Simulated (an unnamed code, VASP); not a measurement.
# Tl in VASP and in the unnamed code

```
Tl
1.0
     0.00000    2.41121    2.41121
     2.41121    0.00000    2.41121
     2.41121    2.41121    0.00000
Tl
1
Direct
  0.00000 0.00000 0.00000
```

Alike in both runs: task relaxation of cell and atoms; functional LDA; k mesh 11 × 11 × 11; occupations fermi-dirac, width 0.1 eV; no spin polarisation.

|  | VASP | unnamed code |
| --- | --- | --- |
| version | VASP 6.6.1 | unnamed code |
| potentials or method | VASP PAW LDA potentials, release 64 (Tl_d), cutoff 600 eV | plane waves (420 eV) with PAW, scalar-relativistic |
| valence electrons in the cell | 13 | 13 |

|  | VASP | unnamed code | unnamed code less VASP |
| --- | --- | --- | --- |
| relaxed volume (Å³/atom) | 27.22 | 27.12 | -0.093 |
| relaxed cell length with the largest relative difference (Å) | 3.376 | 3.372 | -0.0039 |

LDA's correlation is that of Perdew and Zunger in VASP and of Perdew and Wang (1992) in the unnamed code.

Neither program's run includes spin-orbit coupling.

Cost of the runs:

|  | VASP | unnamed code |
| --- | --- | --- |
| wall time | not given | 1.8 s |
| run on | 1 core | 2 threads |
| processor | AMD EPYC 7R13 (Zen 3) | Arm Neoverse V1 |
| launch command | `mpirun -np 1 vasp_std > vasp.out` | `dft run input.yaml --threads 2 --pin off --max-ram 5120MiB --backend cpu --events-out ev --progress --plain --runs-dir out` |

Each time is that of a single run on a host shared with other jobs, which can slow it. The unnamed code's time covers its whole relaxation, of 4 steps. The unnamed code was a development build. These times show the scale of the cost.
